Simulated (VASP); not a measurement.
# HfN (Fm-3m) in VASP: further runs, part 2 of 2

VASP 6.6.1. Earlier steps stand in the parts before.

## 3. Single point, LDA

This run uses another cell than the first one, of 11.15 Å³/atom.

The input, INCAR:

```
  ALGO = Normal
  EDIFF = 1E-6
  ENCUT = 600
  GGA_COMPAT = False
  ISIF = 2
  ISMEAR = 0
  LASPH = True
  LCHARG = False
  LREAL = False
  LWAVE = False
  NBANDS = 14
  NELM = 120
  PREC = Accurate
  SIGMA = 0.1
```

The input, KPOINTS:

```
k-points
0
Gamma
  16 16 16
```

The input, POSCAR:

```
HfN
1.0
    0.0000000000      2.2341135825      2.2341135825
    2.2341135825      0.0000000000      2.2341135825
    2.2341135825      2.2341135825      0.0000000000
Hf N
1 1
Direct
    0.0000000000      0.0000000000      0.0000000000
    0.5000000000      0.5000000000      0.5000000000
```

Potentials or basis: VASP PAW LDA potentials, release 64 (Hf_pv, N).

The run is started by

```console
cat potpaw_LDA.64/Hf_pv/POTCAR potpaw_LDA.64/N/POTCAR > POTCAR
mpirun -np 1 vasp_std > vasp.out
```

Run time: 51 s. Hardware: 1 thread of Intel Xeon (Emerald Rapids), shared host; peak memory 0.19 GiB.

Results (log left out):

```
Free energy            : -23.8727 eV
Pressure               : -1.3 GPa
Band gap on the k mesh : zero (an odd number of electrons rules out a gap without spin polarisation)
```

Levels at points of the mesh, in eV from the Fermi level:
| k point | band 6 | band 7 | band 8 | band 9 | band 10 | band 11 |
| --- | --- | --- | --- | --- | --- | --- |
| (0.00, 0.00, 0.00) | -2.98 | -2.98 | -0.40 | -0.40 | -0.40 | 2.00 |
| (0.50, 0.00, 0.00) | -6.32 | -6.32 | 3.44 | 3.84 | 3.84 | 4.74 |
| (0.50, 0.50, 0.00) | -3.97 | -3.61 | -3.61 | 4.23 | 5.76 | 5.76 |

Caveat: spin-orbit coupling is left out, which moves the levels of the heavy elements; an odd number of electrons without spin polarisation forces a metal; a magnetic or distorted state may lie lower.

## 4. Single point, LDA (10.15 Å³/atom)

This run uses another cell than the first one, of 10.15 Å³/atom.

The input, INCAR:

```
SYSTEM = HfN
  PREC = Accurate
  ENCUT = 600
  EDIFF = 1E-6
  ISMEAR = 0
  SIGMA = 0.1
  LREAL = .False.
  LASPH = .True.
  NELM = 120
  ALGO = Normal
  ISIF = 2
  LWAVE = .False.
  LCHARG = .False.
  NBANDS = 14
  GGA_COMPAT = .False.
```

The input, KPOINTS:

```
Automatic mesh
0
Gamma
  16 16 16
  0 0 0
```

The input, POSCAR:

```
HfN
1.0
    0.0000000000      2.1649724774      2.1649724774
    2.1649724774      0.0000000000      2.1649724774
    2.1649724774      2.1649724774      0.0000000000
Hf N
1 1
Direct
    0.0000000000      0.0000000000      0.0000000000
    0.5000000000      0.5000000000      0.5000000000
```

The run is started by

```console
cat potpaw_LDA.64/Hf_pv/POTCAR potpaw_LDA.64/N/POTCAR > POTCAR
mpirun -np 1 vasp_std > vasp.out
```

Wall time 36 s (1 thread of Intel Xeon 8481C, shared host); peak memory 0.17 GiB.

It converged, with:

- Free energy: -23.6850 eV
- Pressure: 33.7 GPa
- Band gap on the k mesh: zero (an odd number of electrons rules out a gap without spin polarisation)

Levels at points of the mesh, in eV from the Fermi level:
```tsv
k point	band 6	band 7	band 8	band 9	band 10	band 11
(0.00, 0.00, 0.00)	-3.07	-3.07	-0.47	-0.47	-0.47	2.24
(0.50, 0.00, 0.00)	-6.81	-6.81	3.91	4.36	4.36	5.28
(0.50, 0.50, 0.00)	-4.43	-3.60	-3.60	4.78	6.56	6.56
```

Caveat: the cell stands under pressure; spin-orbit coupling is left out, which moves the levels of the heavy elements; an odd number of electrons without spin polarisation forces a metal; a magnetic or distorted state may lie lower.

## 5. Single point, LDA (12.15 Å³/atom)

This run uses another cell than the first one, of 12.15 Å³/atom.

The input, INCAR:

```
SYSTEM = HfN
ALGO = Normal
EDIFF = 1E-6
ENCUT = 600
GGA_COMPAT = .FALSE.
ISIF = 2
ISMEAR = 0
LASPH = .TRUE.
LCHARG = .FALSE.
LREAL = .FALSE.
LWAVE = .FALSE.
NBANDS = 14
NELM = 120
PREC = Accurate
SIGMA = 0.1
```

The input, KPOINTS:

```
k-points
0
G
  16 16 16
  0 0 0
```

The input, POSCAR:

```
HfN
1.0
    0.0000000000      2.2992211629      2.2992211629
    2.2992211629      0.0000000000      2.2992211629
    2.2992211629      2.2992211629      0.0000000000
Hf N
1 1
Direct
    0.0000000000      0.0000000000      0.0000000000
    0.5000000000      0.5000000000      0.5000000000
```

Potentials or basis: VASP PAW LDA potentials, release 64 (Hf_pv, N).

The run is started by

```console
cat potpaw_LDA.64/Hf_pv/POTCAR potpaw_LDA.64/N/POTCAR > POTCAR
mpirun -np 1 vasp_std > vasp.out
```

OUTCAR:

```text
SYSTEM = HfN
   EDIFF = 1E-6
   ENCUT = 600
   ISIF = 2
   ISMEAR = 0
   LASPH = .TRUE.
   LREAL = .FALSE.
   NELM = 120
   PREC = Accurate

 ion  position               nearest neighbor table
   1  0.000  0.000  0.000-   2 2.30   2 2.30   2 2.30   2 2.30   2 2.30   2 2.30
   2  0.500  0.500  0.500-   1 2.30   1 2.30   1 2.30   1 2.30   1 2.30   1 2.30

  LATTYP: Found a face centered cubic cell.
 ALAT       =     4.5984423258

  Lattice vectors:

 A1 = (   0.0000000000,   2.2992211629,   2.2992211629)
[... 594 lines left out ...]

------------------------ aborting loop because EDIFF is reached ----------------------------------------

  FORCE on cell =-STRESS in cart. coord.  units (eV):
  Direction    XX          YY          ZZ          XY          YZ          ZX
  --------------------------------------------------------------------------------------
  -------------------------------------------------------------------------------------
  Total       -3.4817083     -3.4817083     -3.4817083      0.0000000      0.0000000      0.0000000
  in kB     -229.4725420   -229.4725420   -229.4725420      0.0000000      0.0000000      0.0000000
  external PRESSURE =    -229.4725420 kB  Pullay stress =       0.0000000 kB

 VOLUME and BASIS-vectors are now :
 -----------------------------------------------------------------------------
  energy-cutoff  :      600.00
  volume of cell :       24.31
      direct lattice vectors                 reciprocal lattice vectors
     0.000000000  2.299221163  2.299221163    -0.217464943  0.217464943  0.217464943
     2.299221163  0.000000000  2.299221163     0.217464943 -0.217464943  0.217464943
     2.299221163  2.299221163  0.000000000     0.217464943  0.217464943 -0.217464943

 POSITION                                       TOTAL-FORCE (eV/Angst)
 -----------------------------------------------------------------------------------
      0.00000      0.00000      0.00000        -0.000000     -0.000000     -0.000000
      2.29922      2.29922      2.29922         0.000000      0.000000      0.000000
 -----------------------------------------------------------------------------------
    total drift:                                0.000000      0.000000      0.000000

  FREE ENERGIE OF THE ION-ELECTRON SYSTEM (eV)
  ---------------------------------------------------
  free  energy   TOTEN  =       -23.7119297042 eV

  energy  without entropy=      -23.7087485543  energy(sigma->0) =      -23.71033913
```

OSZICAR:

```text
N       E                     dE             d eps       ncg     rms          rms(c)
DAV:   1     0.407559807164E+02    0.40756E+02   -0.83694E+03  4060   0.111E+03
DAV:   2    -0.245540729867E+02   -0.65310E+02   -0.60987E+02  5360   0.240E+02
DAV:   3    -0.266958090894E+02   -0.21417E+01   -0.21312E+01  4792   0.342E+01
DAV:   4    -0.267041061983E+02   -0.82971E-02   -0.82958E-02  4798   0.259E+00
DAV:   5    -0.267041632737E+02   -0.57075E-04   -0.57074E-04  4660   0.184E-01    0.452E+01
DAV:   6    -0.239068493459E+02    0.27973E+01   -0.87317E+00  4264   0.216E+01    0.399E+01
DAV:   7    -0.237578947797E+02    0.14895E+00   -0.49078E-01  5068   0.542E+00    0.259E+01
DAV:   8    -0.237198394157E+02    0.38055E-01   -0.17577E-01  4816   0.335E+00    0.557E+00
DAV:   9    -0.237120737314E+02    0.77657E-02   -0.20119E-02  4600   0.113E+00    0.192E+00
DAV:  10    -0.237119550842E+02    0.11865E-03   -0.94512E-04  5290   0.265E-01    0.341E-01
DAV:  11    -0.237119303399E+02    0.24744E-04   -0.61998E-05  4690   0.719E-02    0.630E-02
DAV:  12    -0.237119297042E+02    0.63567E-06   -0.68484E-06  5330   0.218E-02
   1 F= -.23711930E+02 E0= -.23710339E+02  d E =-.318115E-02
```

stdout:

```text
POSCAR found type information on POSCAR HfN
 POSCAR found :  2 types and       2 ions
 scaLAPACK will be used
 LDA part: xc-table for (Slater(with rela. corr.)+CA(PZ))
 , standard interpolation
 POSCAR, INCAR and KPOINTS ok, starting setup
 FFT: planning ... GRIDC
 FFT: planning ... GRID_SOFT
 FFT: planning ... GRID
 WAVECAR not read
 entering main loop
```

Wall time 52 s (1 thread of Intel Xeon 8481C, shared host); peak memory 0.19 GiB.

Results:

- Free energy: -23.7119 eV
- Pressure: -22.9 GPa
- Band gap on the k mesh: zero (an odd number of electrons rules out a gap without spin polarisation)

Caveat: the cell stands under tension; spin-orbit coupling is left out, which moves the levels of the heavy elements; an odd number of electrons without spin polarisation forces a metal; a magnetic or distorted state may lie lower.

## 6. Summary

```tsv
cell	k mesh	gap on the mesh (eV)	pressure (GPa)
a = 3.190 Å, angles 60.0°, 2 atoms	8 × 8 × 8	none	-9.3
a = 3.160 Å, angles 60.0°, 2 atoms	16 × 16 × 16	none	-1.3
a = 3.062 Å, angles 60.0°, 2 atoms	16 × 16 × 16	none	33.7
a = 3.252 Å, angles 60.0°, 2 atoms	16 × 16 × 16	none	-22.9
```

Alike in all rows: task single point; level LDA; potentials or basis VASP PAW LDA potentials, release 64 (Hf_pv, N); no spin polarisation; cutoff (eV) 600; smearing gaussian 0.1 eV.

Caveats: spin-orbit coupling is left out, which moves the levels of the heavy elements; an odd number of electrons without spin polarisation forces a metal; a magnetic or distorted state may lie lower; the cell stands under tension (at least some runs); the cell stands under pressure (at least some runs).

Absolute energies hang on the potentials; compare differences alone.
